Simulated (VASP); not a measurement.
Runs of VASP 6.6.1 on CdSe. The structure is that of space group F-43m (No. 216), or close to it. The cells are those of the table. 

```tsv
level	spin	cell	k mesh	smearing	grid for exact exchange (PRECFOCK)	share of exact exchange	screening parameter	pressure (GPa)	moment (μB)
HSE06	off	a = 4.382 Å, angles 60.0°, 2 atoms	6 × 6 × 6	gaussian 0.01 eV	Normal	0.25	0.2079 1/Å	-1.1	-
r2SCAN	non-collinear, zero start, SOC	a = 4.165 Å, angles 60.0°, 2 atoms	8 × 8 × 8	fermi-dirac 0.02 eV	-	-	-	8.7	0.00
r2SCAN	non-collinear, zero start, SOC	a = 4.208 Å, angles 60.0°, 2 atoms	8 × 8 × 8	fermi-dirac 0.02 eV	-	-	-	(b)	0.00
r2SCAN	non-collinear, zero start, SOC	a = 4.252 Å, angles 60.0°, 2 atoms	8 × 8 × 8	fermi-dirac 0.02 eV	-	-	-	(a)	0.00
r2SCAN	non-collinear, zero start, SOC	a = 4.295 Å, angles 60.0°, 2 atoms	8 × 8 × 8	fermi-dirac 0.02 eV	-	-	-	1.9	0.00
```

Alike in all rows: task single point; potentials or basis VASP PAW PBE potentials, release 64 (Cd, Se); cutoff (eV) 520.

**Question.** Fill in the values left out.

**Answer.** (a) 3.8; (b) 6.1.

Caveats: the structure was generated, so it needn't be the stable form of CdSe; the PAW data sets were made with another functional, which shifts forces and pressure a little; the cell stands under pressure (at least some runs).

Wall times with 2 atoms in the input: r2SCAN single point with spin-orbit coupling (4 runs), 8.1 to 13 min each on one MPI rank of Intel Xeon Platinum 8259CL (Skylake/Cascade Lake); HSE06 single point, 71 min on one MPI rank of Intel Xeon Platinum 8559C (Emerald Rapids). Each time covers all that its run computed. The hosts were shared, so the times are rough.
